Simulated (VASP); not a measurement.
Here is a VASP 6.6.1 calculation.

The input INCAR:

```
SYSTEM = Hf19Cl4O36
PREC = Accurate
ENCUT = 520
EDIFF = 1E-6
ISMEAR = 0
SIGMA = 0.03
LREAL = Auto
LASPH = .TRUE.
NELM = 120
ALGO = Normal
ISIF = 2
LWAVE = .FALSE.
LCHARG = .FALSE.
GGA = PE
IVDW = 12
NBANDS = 252
GGA_COMPAT = .FALSE.
NELMDL = -8
```

KPOINTS

```
Automatic mesh
0
G
  1 1 1
  0 0 0
```

Contents of POSCAR:

```
Hf19Cl4O36
1.0
   10.7763070000      0.0000000000      0.0000000000
    5.3881540000      9.3325560000      0.0000000000
    0.0000000000      0.0000000000     19.8994090000
Hf O Cl
19 36 4
Direct
    0.8888890036      0.2222219722      0.1624789962
    0.2222220276      0.2222219722      0.1624789962
    0.5555559796      0.2222219722      0.1624789962
    0.8888890224      0.5555559484      0.1624789962
    0.2222220464      0.5555559484      0.1624789962
    0.5555559984      0.5555559484      0.1624789962
    0.8888890594      0.8888889603      0.1624789962
    0.2222219906      0.8888889603      0.1624789962
    0.5555560354      0.8888889603      0.1624789962
   -0.0010481431     -0.0012646053      0.3046754806
    0.3355581150     -0.0010981986      0.3046547262
    0.6672598665     -0.0012774635      0.3041576260
   -0.0010158488      0.3356090229      0.3046818124
    0.3288309349      0.3289981866      0.3062237175
    0.6760096503      0.3286803744      0.3063275397
   -0.0014116096      0.6673617603      0.3041132026
    0.3288199738      0.6755419416      0.3062612060
    0.6672783355      0.6673567241      0.3041571737
    0.4434132581      0.4450211710      0.4635871347
    0.1041693849      0.4478694797      0.3414249639
    0.4429015982      0.4451649687      0.3590156371
    0.7814902592      0.4479114832      0.3413831536
    0.1040941224      0.7813347169      0.3413937570
    0.4478324960      0.7812838198      0.3414052648
    0.7776550420      0.7778275319      0.3441699701
    0.1110644363      0.1111472570      0.3424226820
    0.4477741970      0.1042835425      0.3414334566
    0.7814838567      0.1039237268      0.3413689321
    0.0000000000      0.0000000000      0.1993260202
    0.3333330240      0.0000000000      0.1993260202
    0.6666669760      0.0000000000      0.1993260202
    0.0000000370      0.3333330119      0.1993260202
    0.3333329682      0.3333330119      0.1993260202
    0.6666670130      0.3333330119      0.1993260202
   -0.0000000370      0.6666669881      0.1993260202
    0.3333329870      0.6666669881      0.1993260202
    0.6666670318      0.6666669881      0.1993260202
    0.8870049924      0.2231649079      0.2681417322
    0.2231146101      0.2231546213      0.2680976606
    0.5509775931      0.2315554281      0.2703192341
    0.8875115421      0.5583814338      0.2659775976
    0.2311116259      0.5511205076      0.2701087253
    0.5509749745      0.5507857654      0.2703270233
    0.8874736414      0.8874461616      0.2659720698
    0.2230996128      0.8870880603      0.2681079624
    0.5582697419      0.8875469914      0.2659904623
    0.7777779724      0.7777780278      0.1256320225
    0.1111109964      0.7777780278      0.1256320225
    0.4444440204      0.7777780278      0.1256320225
    0.7777780094      0.1111110397      0.1256320225
    0.1111109406      0.1111110397      0.1256320225
    0.4444439646      0.1111110397      0.1256320225
    0.7777779536      0.4444440516      0.1256320225
    0.1111109776      0.4444440516      0.1256320225
    0.4444440016      0.4444440516      0.1256320225
    0.3162305925      0.6996292334      0.4572674998
    0.3163867674      0.3175033721      0.4575683630
    0.6981218031      0.3175768782      0.4562684751
    0.4465435764      0.4442201043      0.5830173650
```

Potentials or basis: VASP PAW PBE potentials, release 64 (Hf_pv, O, Cl).

Run with:

```bash
$ cat potpaw_PBE.64/Hf_pv/POTCAR potpaw_PBE.64/O/POTCAR potpaw_PBE.64/Cl/POTCAR > POTCAR
$ mpirun -np 1 vasp_gam > vasp.out
```

Task: Predict the band gap on the k mesh.

Result: 4.37 eV.

Task: What does it give for the largest force?

Result: 0.874 eV/Å.

Forces in eV/Å, atoms in the order of the input:
```
Hf  -0.187  0.108  0.305
Hf   0.177  0.106  0.305
Hf   0.010  0.313  0.814
Hf   0.005  0.042  0.188
Hf   0.259 -0.146  0.798
Hf  -0.270 -0.164  0.815
Hf  -0.035 -0.026  0.186
Hf  -0.003 -0.210  0.307
Hf   0.036 -0.020  0.187
Hf  -0.019 -0.012 -0.168
Hf   0.017 -0.010 -0.162
Hf   0.004 -0.017 -0.167
Hf   0.001  0.023 -0.168
Hf  -0.022 -0.009 -0.151
Hf   0.021 -0.014 -0.155
Hf  -0.008  0.009 -0.168
Hf  -0.004  0.024 -0.153
Hf   0.016  0.008 -0.166
Hf   0.000 -0.002 -0.051
O   -0.014 -0.003 -0.104
O    0.003  0.002  0.017
O    0.008 -0.005 -0.104
O   -0.005  0.013 -0.104
O    0.000  0.011 -0.104
O   -0.001 -0.001 -0.100
O    0.005  0.001 -0.089
O   -0.008 -0.010 -0.104
O    0.007 -0.009 -0.103
O    0.104  0.065  0.313
O   -0.101  0.062  0.302
O   -0.011  0.592  0.209
O   -0.001 -0.118  0.306
O   -0.212 -0.133  0.158
O    0.221 -0.124  0.147
O    0.492 -0.292  0.188
O    0.013  0.245  0.156
O   -0.514 -0.293  0.214
O   -0.010  0.009  0.001
O    0.018  0.007  0.006
O   -0.001 -0.003 -0.005
O    0.002  0.011 -0.007
O   -0.002  0.000 -0.005
O   -0.002 -0.001 -0.001
O   -0.006 -0.003 -0.001
O    0.005 -0.016  0.003
O    0.012 -0.003 -0.006
O   -0.005  0.000 -0.317
O    0.024  0.011 -0.382
O   -0.020  0.012 -0.381
O    0.018  0.016 -0.384
O    0.004  0.002 -0.384
O   -0.023  0.012 -0.384
O    0.000 -0.024 -0.382
O   -0.003 -0.028 -0.383
O    0.004 -0.001 -0.440
Cl   0.003 -0.081 -0.016
Cl   0.069  0.037 -0.015
Cl  -0.065  0.037 -0.016
Cl  -0.006  0.001 -0.094
```

Caveat: the k points lie up to 0.67 Å⁻¹ apart; there is no dipole correction, which matters where the two faces differ; spin-orbit coupling is left out, which moves the levels of the heavy elements.

Timing: the PBE+D3(BJ) single point behind this (59 atoms in its input) took 50 min of wall time on one MPI rank of Intel Xeon 8259CL. The host was shared, so the time is rough.
